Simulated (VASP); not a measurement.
# LiGa3 (Pm-3m) in VASP: further runs

LiGa3 is run at these levels: LDA; tasks: single point, relaxation of cell and atoms.

Everything below comes from runs of VASP 6.6.1. Logs are shortened: lines on timing, memory, paths and dates and some standing lists are left out, and cuts for length are marked.

### 1 The cell of the first run

The structure is cubic, space group Pm-3m (No. 221). The conventional cell has a = 3.779 Å, b = 3.779 Å, c = 3.779 Å, α = 90.00°, β = 90.00°, γ = 90.00°. Within 3.5 Å of Li (site symmetry m-3m) lie 12 Ga at 2.67 Å. Ga (site symmetry 4/mmm) has 4 Li at 2.67 Å and 8 Ga at 2.67 Å within 3.5 Å.

### 2 Single point, LDA

File INCAR:

```
SYSTEM = LiGa3
ALGO = Normal
EDIFF = 1E-6
ENCUT = 750
GGA_COMPAT = .FALSE.
ISIF = 2
ISMEAR = 0
LASPH = .TRUE.
LCHARG = .FALSE.
LREAL = .FALSE.
LWAVE = .FALSE.
NBANDS = 29
NELM = 120
PREC = Accurate
SIGMA = 0.1
```

File KPOINTS:

```
k-points
0
G
  6 6 6
  0 0 0
```

File POSCAR:

```
LiGa3
1.0
    3.7794847167      0.0000000000      0.0000000000
    0.0000000000      3.7794847167      0.0000000000
    0.0000000000      0.0000000000      3.7794847167
Li Ga
1 3
Direct
    0.0000000000      0.0000000000      0.0000000000
    0.0000000000      0.5000000000      0.5000000000
    0.5000000000      0.0000000000      0.5000000000
    0.5000000000      0.5000000000      0.0000000000
```

Potentials or basis: VASP PAW LDA potentials, release 64 (Li_sv, Ga_d).

On the command line:

```sh
> cat potpaw_LDA.64/Li_sv/POTCAR potpaw_LDA.64/Ga_d/POTCAR > POTCAR
> mpirun -np 1 vasp_std > vasp.out
```

OUTCAR:

```text
SYSTEM = LiGa3
   EDIFF = 1E-6
   ENCUT = 750
   ISIF = 2
   ISMEAR = 0
   LASPH = .TRUE.
   LREAL = .FALSE.
   NELM = 120
   PREC = Accurate

 ion  position               nearest neighbor table
   1  0.000  0.000  0.000-   2 2.67   3 2.67   4 2.67   2 2.67   3 2.67   2 2.67   4 2.67   2 2.67
                             3 2.67   4 2.67   3 2.67   4 2.67
   2  0.000  0.500  0.500-   1 2.67   3 2.67   4 2.67   1 2.67   4 2.67   1 2.67   3 2.67   1 2.67
                             3 2.67   4 2.67   4 2.67   3 2.67
   3  0.500  0.000  0.500-   1 2.67   2 2.67   4 2.67   1 2.67   4 2.67   2 2.67   4 2.67   4 2.67
                             1 2.67   2 2.67   1 2.67   2 2.67
   4  0.500  0.500  0.000-   1 2.67   2 2.67   3 2.67   2 2.67   3 2.67   1 2.67   3 2.67   3 2.67
                             1 2.67   2 2.67   2 2.67   1 2.67

  LATTYP: Found a simple cubic cell.
 ALAT       =     3.7794847167

  Lattice vectors:

 A1 = (   3.7794847167,   0.0000000000,   0.0000000000)
 A2 = (   0.0000000000,   3.7794847167,   0.0000000000)
 A3 = (   0.0000000000,   0.0000000000,   3.7794847167)

Analysis of symmetry for initial positions (statically):
=====================================================================
 Subroutine PRICEL returns:
 Original cell was already a primitive cell.

 Routine SETGRP: Setting up the symmetry group for a
 simple cubic supercell.

 Subroutine GETGRP returns: Found 48 space group operations
 (whereof 48 operations were pure point group operations)
 out of a pool of 48 trial point group operations.

The static configuration has the point symmetry O_h .

Analysis of symmetry for dynamics (positions and initial velocities):
=====================================================================
 Subroutine PRICEL returns:
 Original cell was already a primitive cell.

 Routine SETGRP: Setting up the symmetry group for a
 simple cubic supercell.

 Subroutine GETGRP returns: Found 48 space group operations
 (whereof 48 operations were pure point group operations)
 out of a pool of 48 trial point group operations.

The dynamic configuration has the point symmetry O_h .

 Subroutine INISYM returns: Found 48 space group operations
 (whereof 48 operations are pure point group operations),
 and found     1 'primitive' translations

----------------------------------------------------------------------------------------
[... 91 lines left out ...]
   NELM   =    120;   NELMIN=  2; NELMDL= -5     # of ELM steps
   EDIFF  = 0.1E-05   stopping-criterion for ELM
   LREAL  =      F    real-space projection
   EDIFFG = 0.1E-04   stopping-criterion for IOM
   NSW    =      0    number of steps for IOM
   IBRION =     -1    ionic relax: 0-MD 1-quasi-New 2-CG
   NFREE  =      0    steps in history (QN), initial steepest desc. (CG)
   ISIF   =      2    stress and relaxation
   ISYM   =      2    0-nonsym 1-usesym 2-fastsym
   POTIM  = 0.5000    time-step for ionic-motion
   TEBEG  =    0.0;   TEEND  =   0.0 temperature during run
   PSTRESS=    0.0 pullay stress
   NELECT =      42.0000    total number of electrons
   NUPDOWN=      -1.0000    fix difference up-down
   EMIN   =  10.00;   EMAX   =-10.00  energy-range for DOS
   EFERMI =   0.00;   METHOD = LEGACY
   ISMEAR =     0;   SIGMA  =   0.10  broadening in eV -4-tet -1-fermi 0-gaus
   EFERMI_NEDOS =   21; number of points for ismear=-14 and -15
   IALGO  =     38    algorithm
   IMIX   =      4    mixing-type and parameters
     AMIX     =   0.40;   BMIX     =  1.00
     AMIX_MAG =   1.60;   BMIX_MAG =  1.00
  volume/ion in A,a.u.               =      13.50        91.08
  Fermi-wavevector in a.u.,A,eV,Ry     =   1.505655  2.845274 30.844347  2.266996
  Thomas-Fermi vector in A             =   2.616475
   LORBIT       =      0    0 simple, 1 ext, 2 COOP (PROOUT), +10 PAW based schemes
   GGA     = CA    functional components
   LHFCALC =     F    Hartree Fock is set to
   AEXX    =    0.0000 exact exchange contribution
   IVDW    =     0    specifies the selected vdW correction
   LEPSILON=     F    determine dielectric tensor
   LRPA    =     F    only Hartree local field effects (RPA)
 non-spin polarized calculation
 Gauss-broadening in eV      SIGMA  =   0.10
  energy-cutoff  :      750.00
  volume of cell :       53.99
 maximum number of plane-waves:      2546
 NGX is ok and might be reduce to    36

 number of electron      41.9999981 magnetization

 Free energy of the ion-electron system (eV)
  ---------------------------------------------------
  ext. energy  EPLUGINS =         0.00000000
  ---------------------------------------------------
  free energy    TOTEN  =       -13.35386397 eV

  energy without entropy =      -13.33489743  energy(sigma->0) =      -13.34438070

 E-fermi :   7.2412     XC(G=0): -12.0254

 val. band max:        7.1962934227   @ k =   0.5000   0.3333   0.1667
 cond. band min:       7.2459482398   @ k =   0.5000   0.1667   0.0000
 fundamental gap:      0.0496548171
 Fermi energy:         7.2412226479

 k-point     1 :       0.0000    0.0000    0.0000
  band No.  band energies     occupation
      1     -38.3154      2.00000
      2      -8.5723      2.00000
      3      -8.4948      2.00000
      4      -8.4948      2.00000
      5      -8.4948      2.00000
      6      -8.3101      2.00000
[... 629 lines left out ...]
     28      21.0357      0.00000
     29      21.0459      0.00000

------------------------ aborting loop because EDIFF is reached ----------------------------------------

  FORCE on cell =-STRESS in cart. coord.  units (eV):
  Direction    XX          YY          ZZ          XY          YZ          ZX
  --------------------------------------------------------------------------------------
  -------------------------------------------------------------------------------------
  Total        3.4529657      3.4529657      3.4529657      0.0000000     -0.0000000      0.0000000
  in kB      102.4719641    102.4719641    102.4719641      0.0000000     -0.0000000      0.0000000
  external PRESSURE =     102.4719641 kB  Pullay stress =       0.0000000 kB

 VOLUME and BASIS-vectors are now :
 -----------------------------------------------------------------------------
  energy-cutoff  :      750.00
  volume of cell :       53.99
      direct lattice vectors                 reciprocal lattice vectors
     3.779484717  0.000000000  0.000000000     0.264586333  0.000000000  0.000000000
     0.000000000  3.779484717  0.000000000     0.000000000  0.264586333  0.000000000
     0.000000000  0.000000000  3.779484717     0.000000000  0.000000000  0.264586333

 POSITION                                       TOTAL-FORCE (eV/Angst)
 -----------------------------------------------------------------------------------
      0.00000      0.00000      0.00000         0.000000      0.000000      0.000000
      0.00000      1.88974      1.88974         0.000000      0.000000      0.000000
      1.88974      0.00000      1.88974         0.000000      0.000000      0.000000
      1.88974      1.88974      0.00000         0.000000      0.000000      0.000000
 -----------------------------------------------------------------------------------
    total drift:                                0.000000      0.000000      0.000000

  FREE ENERGIE OF THE ION-ELECTRON SYSTEM (eV)
  ---------------------------------------------------
  free  energy   TOTEN  =       -13.3538639655 eV

  energy  without entropy=      -13.3348974293  energy(sigma->0) =      -13.34438070
```

stdout:

```text
POSCAR found type information on POSCAR LiGa
 POSCAR found :  2 types and       4 ions
 scaLAPACK will be used
 LDA part: xc-table for (Slater(with rela. corr.)+CA(PZ))
 , standard interpolation
 POSCAR, INCAR and KPOINTS ok, starting setup
 FFT: planning ... GRIDC
 FFT: planning ... GRID_SOFT
 FFT: planning ... GRID
 WAVECAR not read
 entering main loop
```

Wall time 40 s (1 thread of Intel Xeon 8481C, shared host); peak memory 0.19 GiB.

Results:

| Property | Result |
| --- | --- |
| Free energy | -13.3539 eV |
| Pressure | 10.2 GPa |
| Band gap on the k mesh | zero (bands 21 and 22 overlap by 6.81 eV) |

Levels at points of the mesh, in eV from the Fermi level:
| k point | band 18 | band 19 | band 20 | band 21 | band 22 | band 23 | band 24 | band 25 |
| --- | --- | --- | --- | --- | --- | --- | --- | --- |
| (0.00, 0.00, 0.00) | -2.72 | -2.72 | -2.72 | -1.36 | -1.36 | 3.39 | 6.72 | 6.72 |
| (0.50, 0.00, 0.00) | -8.83 | -0.34 | -0.34 | 0.25 | 1.07 | 1.07 | 1.91 | 2.40 |
| (0.50, 0.50, 0.00) | -7.37 | -7.37 | -4.43 | 2.55 | 2.80 | 2.80 | 3.24 | 4.13 |
| (0.50, 0.50, 0.50) | -5.03 | -5.03 | -5.03 | -4.26 | -4.26 | -4.26 | 2.71 | 13.14 |

Caveat: the cell stands under pressure.

### 3 Relaxation of cell and atoms, LDA, target pressure 10 GPa, at which the enthalpy is minimised

This run uses another cell than the first one, of 21.88 Å³/atom.

File INCAR:

```
SYSTEM = LiGa3
  ALGO = Normal
  EDIFF = 1E-7
  EDIFFG = -0.02
  ENCUT = 750
  GGA_COMPAT = .False.
  IBRION = 2
  ISIF = 3
  ISMEAR = 0
  LASPH = .True.
  LCHARG = .False.
  LREAL = .False.
  LWAVE = .False.
  NELM = 120
  NELMIN = 4
  NSW = 80
  PREC = Accurate
  PSTRESS = 100.0
  SIGMA = 0.1
```

File KPOINTS:

```
k-points
0
Gamma
  5 5 5
  0 0 0
```

File POSCAR:

```
LiGa3
1.0
    4.4400000000      0.0000000000      0.0000000000
    0.0000000000      4.4400000000      0.0000000000
    0.0000000000      0.0000000000      4.4400000000
Li Ga
1 3
Direct
    0.0000000000      0.0000000000      0.0000000000
    0.5000000000      0.0000000000      0.0000000000
    0.0000000000      0.0000000000      0.5000000000
    0.0000000000      0.5000000000      0.0000000000
```

Potentials or basis: VASP PAW LDA potentials, release 64 (Li_sv, Ga_d).

On the command line:

```sh
> cat potpaw_LDA.64/Li_sv/POTCAR potpaw_LDA.64/Ga_d/POTCAR > POTCAR
> mpirun -np 1 vasp_std > vasp.out
```

Wall time 90 s (1 thread of Intel Xeon 8481C, shared host); peak memory 0.22 GiB.

It converged, with:

* Free energy: -10.2596 eV
* Relaxed volume: 17.65 Å³/atom
* Relaxed cell: a = 4.133 Å, b = 4.133 Å, c = 4.133 Å, α = 90.00°, β = 90.00°, γ = 90.00°
* Space group after relaxing (to 0.1 Å): Pm-3m (No. 221)
* Energy change on relaxing (the run minimises the enthalpy): +116.8 meV/atom
* Ionic steps: 4
* Pressure after relaxing: 10.0 GPa
* Band gap on the k mesh: zero (bands 21 and 22 overlap by 3.73 eV)

Step by step:
| step | energy change (eV) | largest force (eV/Å) | pressure (GPa) | volume (Å³) |
| --- | --- | --- | --- | --- |
| 1 | 0.0000 | 0.0000 | 0.47 | 87.53 |
| 2 | 0.3811 | 0.0000 | 8.88 | 72.06 |
| 3 | 0.4481 | 0.0000 | 9.81 | 70.91 |
| 4 | 0.4672 | 0.0000 | 10.05 | 70.60 |

Final structure:
```xyz
4
Lattice="4.1331 0.0000 0.0000 0.0000 4.1331 0.0000 0.0000 0.0000 4.1331" Properties=species:S:1:pos:R:3 pbc="T T T"
Li    0.0000    0.0000    0.0000
Ga    2.0665    0.0000    0.0000
Ga    0.0000    0.0000    2.0665
Ga    0.0000    2.0665    0.0000
```

Levels at points of the mesh, in eV from the Fermi level:
```csv
k point,band 17,band 18,band 19,band 20,band 21,band 22,band 23,band 24,band 25
"(0.00, 0.00, 0.00)",-9.79,-2.40,-2.40,-2.40,-1.96,-1.96,4.85,5.85,5.85
```

Caveat: the cell is relaxed towards a set pressure, so the run minimises the enthalpy, not the energy; the volume moved by over 15 % at a fixed basis, so the end points are rough.

The gap in the log of VASP goes by the Fermi energy; the results here count the filled bands.